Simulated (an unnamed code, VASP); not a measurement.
# Two plane-wave programs on Ge

```xyz
2
Lattice="0.0000 2.8369 2.8369 2.8369 0.0000 2.8369 2.8369 2.8369 0.0000" Properties=species:S:1:pos:R:3 pbc="T T T"
Ge    0.0000    0.0000    0.0000
Ge    1.4184    1.4184    1.4184
```

Alike in both runs: task single point; functional HSE06; k mesh 4 × 4 × 4; occupations fermi-dirac, width 0.02 eV; no spin polarisation.

```csv
,VASP,unnamed code
version,VASP 6.6.1,unnamed code
potentials or method,"VASP PAW PBE potentials, release 64 (Ge_d)","plane waves, PAW"
plane-wave cutoff (eV),520,420
valence electrons in the cell,28,28
```

The unnamed code gave:

* gap on the k mesh at the Fermi level (eV): 0.84
* pressure (GPa): 0.5

Q: What did VASP give for the same quantities?

A: gap on the k mesh at the Fermi level (eV): 0.85; pressure (GPa): 0.5.

The unnamed code's warnings: stress exchange threshold loose, stress scf threshold loose.

The k mesh is coarse, so the values compare programs but aren't converged.

Time and hardware:

|  | VASP | unnamed code |
| --- | --- | --- |
| wall time | not given | 6.8 s |
| run on | 1 core | 4 threads |
| processor | Intel Xeon 6975P-C (Granite Rapids) | not recorded |
| launch command | `mpirun -np 1 vasp_std > vasp.out` | `dft run input.yaml --threads 4 --pin off --max-ram 3686MiB --backend cpu --events-out ev --progress --plain --runs-dir out` |

Each run was timed once on a host shared with other jobs, which can slow it. A time includes anything else that the run computed. The unnamed code was a development build.
